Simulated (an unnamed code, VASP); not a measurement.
## Ni16C: VASP beside the unnamed code

```
Ni C
1.0
     4.97803    0.00000    0.00000
     2.48902    4.31110    0.00000
     0.00000    0.00000   22.59682
Ni C
16 1
Direct
  0.00000 0.00000 0.11064
  0.50000 0.00000 0.11064
  0.00000 0.50000 0.11064
  0.50000 0.50000 0.11064
  0.16667 0.16667 0.20057
  0.66667 0.16667 0.20057
  0.16667 0.66667 0.20057
  0.66667 0.66667 0.20057
  0.83351 0.33285 0.28898
  0.33328 0.33332 0.28713
  0.83353 0.83355 0.28898
  0.33280 0.83356 0.28898
  0.99985 0.99997 0.37600
  0.50394 0.99180 0.37937
  0.99170 0.50403 0.37936
  0.50388 0.50400 0.37938
  0.33314 0.33325 0.42195
```

Alike in both runs: task single point; functional PBE; dispersion D3(BJ); k mesh 7 × 7 × 1; occupations methfessel-paxton of order 1, width 0.1 eV; no spin polarisation.

```csv
,VASP,unnamed code
version,VASP 6.6.1,unnamed code
potentials or method,"VASP PAW PBE potentials, release 64 (Ni, C)","scalar-relativistic, plane waves, PAW"
plane-wave cutoff (eV),520,420
valence electrons in the cell,164,292
```

The unnamed code gave:

- rms of the force components (eV/Å): 0.093

What did VASP give for the same quantities?

rms of the force components (eV/Å): 0.089.

Atom by atom the forces differ by 0.034 eV/Å (rms over components). VASP's potentials hold 164 valence electrons a cell and the unnamed code's 292, so a difference there can come from the potentials and not from the codes.

Cost of the runs:

- unnamed code: 7.5 s of wall time on 1 NVIDIA H100 GPU, with 2 threads of an AMD EPYC 7R13 (Zen 3).

Each time is that of a single run on a shared host, so it is rough. A time includes anything else that the run computed. The unnamed code was a development build.
